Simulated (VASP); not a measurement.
# V (Fd-3m) in VASP: further runs

Aim: see how the results for V move with the level of theory and the settings. Levels: PBEsol, PBEsol+D3(BJ). Tasks: single point.

Program: VASP 6.6.1. These are calculated values, not measurements. Logs are shortened: lines on timing, memory, paths and dates and some standing lists are left out, and cuts for length are marked.

**1. The cell of the first run**

Symmetry: Fd-3m, No. 227, cubic system. Conventional cell: a = 4.496 Å, b = 4.496 Å, c = 4.496 Å, α = 90.00°, β = 90.00°, γ = 90.00°. Within 2.6 Å of V (site symmetry -43m) lie 4 V at 1.95 Å.

This isn't the form of V at room conditions, which is bcc.

**2. Single point, PBEsol (11.36 Å³/atom)**

Input file INCAR:

```
SYSTEM = V
PREC = Accurate ; ENCUT = 500
EDIFF = 1E-6 ; ISMEAR = -1
SIGMA = 0.08 ; LREAL = .False.
LASPH = .True. ; NELM = 120
ALGO = Normal ; ISIF = 2
LWAVE = .False. ; LCHARG = .False.
GGA = PS ; NBANDS = 20
GGA_COMPAT = .False.
```

Input file KPOINTS:

```
regular mesh
0
Gamma
  14 14 14
  0 0 0
```

Input file POSCAR:

```
V
1.0
    0.0000000000      2.2479903643      2.2479903643
    2.2479903643      0.0000000000      2.2479903643
    2.2479903643      2.2479903643      0.0000000000
V
2
Direct
   -0.1250000000     -0.1250000000     -0.1250000000
    0.1250000000      0.1250000000      0.1250000000
```

Potentials or basis: VASP PAW PBE potentials, release 64 (V_sv).

The run is started by

```sh
$ cat potpaw_PBE.64/V_sv/POTCAR > POTCAR
$ mpirun -np 1 vasp_std > vasp.out
```

OUTCAR:

```text
SYSTEM = V
   PREC = Accurate
   ENCUT = 500
   EDIFF = 1E-6
   ISMEAR = -1
   LREAL = .False.
   LASPH = .True.
   NELM = 120
   ISIF = 2
   GGA = PS

 ion  position               nearest neighbor table
   1  0.875  0.875  0.875-   2 1.95   2 1.95   2 1.95   2 1.95
   2  0.125  0.125  0.125-   1 1.95   1 1.95   1 1.95   1 1.95

  LATTYP: Found a face centered cubic cell.
 ALAT       =     4.4959807286

  Lattice vectors:

 A1 = (   0.0000000000,   2.2479903643,   2.2479903643)
 A2 = (   2.2479903643,   0.0000000000,   2.2479903643)
 A3 = (   2.2479903643,   2.2479903643,   0.0000000000)

Analysis of symmetry for initial positions (statically):
=====================================================================
 Subroutine PRICEL returns:
 Original cell was already a primitive cell.

 Routine SETGRP: Setting up the symmetry group for a
 face centered cubic supercell.

 Subroutine GETGRP returns: Found 48 space group operations
 (whereof 12 operations were pure point group operations)
 out of a pool of 48 trial point group operations.

The static configuration has the point symmetry D_3d.
 The point group associated with its full space group is O_h .

Analysis of symmetry for dynamics (positions and initial velocities):
=====================================================================
 Subroutine PRICEL returns:
 Original cell was already a primitive cell.

 Routine SETGRP: Setting up the symmetry group for a
 face centered cubic supercell.

 Subroutine GETGRP returns: Found 48 space group operations
 (whereof 12 operations were pure point group operations)
 out of a pool of 48 trial point group operations.

The dynamic configuration has the point symmetry D_3d.
 The point group associated with its full space group is O_h .

 Subroutine INISYM returns: Found 48 space group operations
 (whereof 12 operations are pure point group operations),
 and found     1 'primitive' translations

----------------------------------------------------------------------------------------

                                     Primitive cell

  volume of cell :      22.7203

  direct lattice vectors                    reciprocal lattice vectors
     0.000000000  2.247990364  2.247990364    -0.222420882  0.222420882  0.222420882
     2.247990364  0.000000000  2.247990364     0.222420882 -0.222420882  0.222420882
     2.247990364  2.247990364  0.000000000     0.222420882  0.222420882 -0.222420882

  length of vectors
     3.179138461  3.179138461  3.179138461     0.385244269  0.385244269  0.385244269

  position of ions in fractional coordinates (direct lattice)
     0.875000000  0.875000000  0.875000000
     0.125000000  0.125000000  0.125000000

  ion indices of the primitive-cell ions
   primitive index   ion index
                 1           1
                 2           2

----------------------------------------------------------------------------------------

 KPOINTS: regular mesh

Automatic generation of k-mesh.
 Grid dimensions read from file:
 generate k-points for:   14   14   14

 Generating k-lattice:

  Cartesian coordinates                     Fractional coordinates (reciprocal lattice)
    -0.015887206  0.015887206  0.015887206     0.071428571  0.000000000  0.000000000
     0.015887206 -0.015887206  0.015887206     0.000000000  0.071428571  0.000000000
     0.015887206  0.015887206 -0.015887206     0.000000000  0.000000000  0.071428571

  Length of vectors
     0.027517448  0.027517448  0.027517448

  Shift w.r.t. Gamma in fractional coordinates (k-lattice)
     0.000000000  0.000000000  0.000000000

 Subroutine IBZKPT returns following result:
 ===========================================

 Found    104 irreducible k-points:

 Following reciprocal coordinates:
            Coordinates               Weight
  0.000000  0.000000  0.000000      1.000000
  0.071429  0.000000  0.000000      8.000000
  0.142857  0.000000  0.000000      8.000000
  0.214286  0.000000  0.000000      8.000000
  0.285714  0.000000  0.000000      8.000000
  0.357143  0.000000  0.000000      8.000000
[... 16 lines left out ...]
  0.214286  0.142857  0.000000     24.000000
  0.285714  0.142857  0.000000     24.000000
 [... further k-points ...]
   k-points           NKPTS =    104   k-points in BZ     NKDIM =    104   number of bands    NBANDS=     20
   number of dos      NEDOS =    301   number of ions     NIONS =      2
   total plane-waves  NPLWV =  13824
   dimension x,y,z NGX =    24 NGY =   24 NGZ =   24
   dimension x,y,z NGXF=    48 NGYF=   48 NGZF=   48
   ions per type =               2
   NGX,Y,Z   is equivalent  to a cutoff of  12.55, 12.55, 12.55 a.u.
   NGXF,Y,Z  is equivalent  to a cutoff of  25.10, 25.10, 25.10 a.u.
 SYSTEM =  V
   PREC   = accura    normal or accurate (medium, high low for compatibility)
   ISTART =      0    job   : 0-new  1-cont  2-samecut
   ICHARG =      2    charge: 1-file 2-atom 10-const
   ISPIN  =      1    spin polarized calculation?
   LNONCOLLINEAR =      F non collinear calculations
   LSORBIT =      F    spin-orbit coupling
   LASPH  =      T    aspherical Exc in radial PAW
   ENCUT  =  500.0 eV  36.75 Ry    6.06 a.u.   5.80  5.80  5.80*2*pi/ulx,y,z
   NELM   =    120;   NELMIN=  2; NELMDL= -5     # of ELM steps
   EDIFF  = 0.1E-05   stopping-criterion for ELM
   LREAL  =      F    real-space projection
   EDIFFG = 0.1E-04   stopping-criterion for IOM
   NSW    =      0    number of steps for IOM
   IBRION =     -1    ionic relax: 0-MD 1-quasi-New 2-CG
   NFREE  =      0    steps in history (QN), initial steepest desc. (CG)
   ISIF   =      2    stress and relaxation
   ISYM   =      2    0-nonsym 1-usesym 2-fastsym
   POTIM  = 0.5000    time-step for ionic-motion
   TEBEG  =    0.0;   TEEND  =   0.0 temperature during run
   PSTRESS=    0.0 pullay stress
   NELECT =      26.0000    total number of electrons
   NUPDOWN=      -1.0000    fix difference up-down
   EMIN   =  10.00;   EMAX   =-10.00  energy-range for DOS
   EFERMI =   0.00;   METHOD = LEGACY
   ISMEAR =    -1;   SIGMA  =   0.08  broadening in eV -4-tet -1-fermi 0-gaus
   EFERMI_NEDOS =   21; number of points for ismear=-14 and -15
   IALGO  =     38    algorithm
   IMIX   =      4    mixing-type and parameters
     AMIX     =   0.40;   BMIX     =  1.00
     AMIX_MAG =   1.60;   BMIX_MAG =  1.00
  volume/ion in A,a.u.               =      11.36        76.66
  Fermi-wavevector in a.u.,A,eV,Ry     =   1.712359  3.235889 39.894643  2.932174
  Thomas-Fermi vector in A             =   2.790303
   LORBIT       =      0    0 simple, 1 ext, 2 COOP (PROOUT), +10 PAW based schemes
   GGA     = PS    functional components
   LHFCALC =     F    Hartree Fock is set to
   AEXX    =    0.0000 exact exchange contribution
   IVDW    =     0    specifies the selected vdW correction
   LEPSILON=     F    determine dielectric tensor
   LRPA    =     F    only Hartree local field effects (RPA)
 non-spin polarized calculation
  energy-cutoff  :      500.00
  volume of cell :       22.72
 maximum number of plane-waves:       592
   NGX = 11   NGY = 11   NGZ = 11

 number of electron      26.0000016 magnetization

 Free energy of the ion-electron system (eV)
  ---------------------------------------------------
  ext. energy  EPLUGINS =         0.00000000
  ---------------------------------------------------
  free energy    TOTEN  =       -12.19530659 eV

  energy without entropy =      -12.13384962  energy(sigma->0) =      -12.16457811

 E-fermi :  12.2574     XC(G=0): -13.6043

 val. band max:       12.2541494577   @ k =  -0.3571   0.2143   0.0714
 cond. band min:      12.2583954383   @ k =   0.5000   0.3571   0.0000
 fundamental gap:      0.0042459806
 Fermi energy:        12.2574122131

 k-point     1 :       0.0000    0.0000    0.0000
  band No.  band energies     occupation
      1     -52.3320      2.00000
      2     -49.5647      2.00000
      3     -26.4549      2.00000
      4     -26.4549      2.00000
      5     -26.4549      2.00000
      6     -23.9022      2.00000
[... 12 lines left out ...]
     19      18.2265      0.00000
     20      27.7047      0.00000

 k-point     2 :       0.0714    0.0000    0.0000
  band No.  band energies     occupation
      1     -52.3081      2.00000
      2     -49.5936      2.00000
      3     -26.4767      2.00000
      4     -26.4767      2.00000
      5     -26.4604      2.00000
      6     -23.8929      2.00000
[... 12 lines left out ...]
     19      18.2194      0.00000
     20      26.6264      0.00000

 k-point     3 :       0.1429    0.0000    0.0000
  band No.  band energies     occupation
      1     -52.2386      2.00000
      2     -49.6769      2.00000
      3     -26.5355      2.00000
      4     -26.5355      2.00000
      5     -26.4770      2.00000
      6     -23.8647      2.00000
[... 12 lines left out ...]
     19      18.1919      0.00000
     20      25.5161      0.00000

 k-point     4 :       0.2143    0.0000    0.0000
  band No.  band energies     occupation
      1     -52.1295      2.00000
      2     -49.8058      2.00000
      3     -26.6155      2.00000
      4     -26.6155      2.00000
      5     -26.5048      2.00000
      6     -23.8186      2.00000
[... 12 lines left out ...]
     19      18.1279      0.00000
     20      24.5173      0.00000

 k-point     5 :       0.2857    0.0000    0.0000
  band No.  band energies     occupation
      1     -51.9927      2.00000
      2     -49.9645      2.00000
      3     -26.6986      2.00000
      4     -26.6986      2.00000
      5     -26.5407      2.00000
      6     -23.7602      2.00000
[... 12 lines left out ...]
     19      18.0081      0.00000
     20      23.2180      0.00000

 k-point     6 :       0.3571    0.0000    0.0000
  band No.  band energies     occupation
      1     -51.8485      2.00000
      2     -50.1283      2.00000
      3     -26.7692      2.00000
      4     -26.7692      2.00000
      5     -26.5769      2.00000
      6     -23.7018      2.00000
[... 12 lines left out ...]
     19      17.8228      0.00000
     20      21.5559      0.00000

 k-point     7 :       0.4286    0.0000    0.0000
  band No.  band energies     occupation
      1     -51.7304      2.00000
      2     -50.2599      2.00000
      3     -26.8160      2.00000
      4     -26.8160      2.00000
      5     -26.6039      2.00000
      6     -23.6583      2.00000
[... 12 lines left out ...]
     19      17.6028      0.00000
     20      20.0358      0.00000
[... 277 lines left out ...]
 k-point    20 :      -0.1429    0.0714    0.0000
  band No.  band energies     occupation
      1     -52.1857      2.00000
      2     -49.7397      2.00000
      3     -26.6557      2.00000
      4     -26.5461      2.00000
      5     -26.4330      2.00000
      6     -23.8980      2.00000
[... 12 lines left out ...]
     19      18.3839      0.00000
     20      25.1282      0.00000

 k-point    21 :      -0.0714    0.0714    0.0000
  band No.  band energies     occupation
      1     -52.2689      2.00000
      2     -49.6406      2.00000
      3     -26.5534      2.00000
      4     -26.4921      2.00000
      5     -26.4433      2.00000
      6     -23.9038      2.00000
[... 12 lines left out ...]
     19      18.3239      0.00000
     20      25.9428      0.00000

 k-point    22 :       0.1429    0.1429    0.0000
  band No.  band energies     occupation
      1     -52.2057      2.00000
      2     -49.7160      2.00000
      3     -26.6340      2.00000
      4     -26.6340      2.00000
      5     -26.3129      2.00000
      6     -24.0380      2.00000
[... 12 lines left out ...]
     19      18.4919      0.00000
     20      25.3936      0.00000

 k-point    23 :       0.2143    0.1429    0.0000
  band No.  band energies     occupation
      1     -52.1226      2.00000
      2     -49.8139      2.00000
      3     -26.7223      2.00000
      4     -26.7173      2.00000
      5     -26.2553      2.00000
      6     -24.0857      2.00000
[... 12 lines left out ...]
     19      18.5256      0.00000
     20      24.8678      0.00000

 k-point    24 :       0.2857    0.1429    0.0000
  band No.  band energies     occupation
      1     -52.0033      2.00000
      2     -49.9523      2.00000
      3     -26.8284      2.00000
      4     -26.7995      2.00000
      5     -26.2161      2.00000
      6     -24.1011      2.00000
[... 12 lines left out ...]
     19      18.4920      0.00000
     20      24.0717      0.00000

 [... further k-points ...]

------------------------ aborting loop because EDIFF is reached ----------------------------------------

  FORCE on cell =-STRESS in cart. coord.  units (eV):
  Direction    XX          YY          ZZ          XY          YZ          ZX
  --------------------------------------------------------------------------------------
  -------------------------------------------------------------------------------------
  Total       11.7757953     11.7757953     11.7757953      0.0000000      0.0000000      0.0000000
  in kB      830.4003004    830.4003004    830.4003004      0.0000000      0.0000000      0.0000000
  external PRESSURE =     830.4003004 kB  Pullay stress =       0.0000000 kB

 VOLUME and BASIS-vectors are now :
 -----------------------------------------------------------------------------
  energy-cutoff  :      500.00
  volume of cell :       22.72
      direct lattice vectors                 reciprocal lattice vectors
     0.000000000  2.247990364  2.247990364    -0.222420882  0.222420882  0.222420882
     2.247990364  0.000000000  2.247990364     0.222420882 -0.222420882  0.222420882
     2.247990364  2.247990364  0.000000000     0.222420882  0.222420882 -0.222420882

 POSITION                                       TOTAL-FORCE (eV/Angst)
 -----------------------------------------------------------------------------------
      3.93398      3.93398      3.93398         0.000000      0.000000      0.000000
      0.56200      0.56200      0.56200        -0.000000     -0.000000     -0.000000
 -----------------------------------------------------------------------------------
    total drift:                                0.000000      0.000000      0.000000

  FREE ENERGIE OF THE ION-ELECTRON SYSTEM (eV)
  ---------------------------------------------------
  free  energy   TOTEN  =       -12.1953065942 eV

  energy  without entropy=      -12.1338496168  energy(sigma->0) =      -12.16457811
```

Run time: 29 s. Hardware: 1 thread of Intel Xeon (Emerald Rapids), shared host; peak memory 0.16 GiB.

Results:

* Free energy: -12.1953 eV
* Pressure: 83.0 GPa
* Band gap on the k mesh: zero (bands 13 and 14 overlap by 2.69 eV)

Caveat: atoms lie so close that the PAW spheres overlap strongly, which falsifies energies and pressures; the cell stands under pressure; the PAW data sets were made with another functional, which shifts forces and pressure a little.

[end of part 1 of 2]

The gap in the log of VASP goes by the Fermi energy; the results here count the filled bands.